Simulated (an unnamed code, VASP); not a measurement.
# ZnSe in VASP and in the unnamed code

File INCAR:

```
PREC = Accurate
ENCUT = 500
EDIFF = 1E-6
ISMEAR = 0
SIGMA = 0.02
LREAL = False
LASPH = True
NELM = 120
ALGO = Normal
ISIF = 2
LWAVE = False
LCHARG = False
GGA = PE
NBANDS = 16
GGA_COMPAT = False
```

File KPOINTS:

```
Automatic mesh
0
Gamma
  8 8 8
```

The input POSCAR:

```
ZnSe
1.0
    0.0000000000      2.8338000000      2.8338000000
    2.8338000000      0.0000000000      2.8338000000
    2.8338000000      2.8338000000      0.0000000000
Zn Se
1 1
Direct
    0.0000000000      0.0000000000      0.0000000000
    0.7764662291      0.7235337709      0.7764662291
```

Input for the unnamed code:

```yaml
crystal:
  lattice:
    - [0.0, 2.8338, 2.8338]
    - [2.8338, 0.0, 2.8338]
    - [2.8338, 2.8338, 0.0]
  atoms:
    - { symbol: Zn, position: [0.0, 0.0, 0.0] }
    - { symbol: Se, position: [0.7764662291, 0.7235337709, 0.7764662291] }
basis:
  ecutwfc: 420
kpoints:
  mp_grid: { grid: [8, 8, 8] }
hamiltonian:
  xc: pbe
scf:
  occupations: { method: gaussian, width: 0.02 }
output:
  forces: true
  stress: true
  eigenvalues: true
```

Change from the starting cell: one atom moved.

Alike in both runs: task single point; functional PBE; k mesh 8 × 8 × 8; occupations gaussian, width 0.02 eV; no spin polarisation.

|  | VASP | unnamed code |
| --- | --- | --- |
| version | VASP 6.6.1 | unnamed code |
| potentials or method | VASP PAW PBE potentials, release 64 (Zn, Se), cutoff 500 eV | scalar-relativistic, plane waves, PAW |
| valence electrons in the cell | 18 | 28 |

The unnamed code gave:

| Item | Value |
| --- | --- |
| gap on the k mesh at the Fermi level (eV) | 1.17 |
| least direct gap on the mesh (eV) | 1.17 |
| pressure (GPa) | 2.7 |
| traceless stress, the component that is largest in VASP (GPa) | 3.05 |
| rms of the force components (eV/Å) | 0.480 |

**Question.** Which values does VASP return?

**Answer.** gap on the k mesh at the Fermi level (eV): 1.18; least direct gap on the mesh (eV): 1.18; pressure (GPa): 3.0; traceless stress, the component that is largest in VASP (GPa): 3.14; rms of the force components (eV/Å): 0.488.

Atom by atom the forces differ by 0.008 eV/Å (rms over components). VASP's potentials hold 18 valence electrons a cell and the unnamed code's 28, so a difference there can come from the potentials and not from the codes.

How long it took:

- unnamed code: 13 s of wall time on 1 thread (processor not recorded), started by `dft run input.yaml --threads 1 --pin off --max-ram 1331MiB --backend cpu --events-out ev --progress --plain --runs-dir out`.

Each time is that of a single run on a host shared with other jobs, which can slow it. A run may also have computed things that aren't shown. The unnamed code was a development build. These times show the scale of the cost.
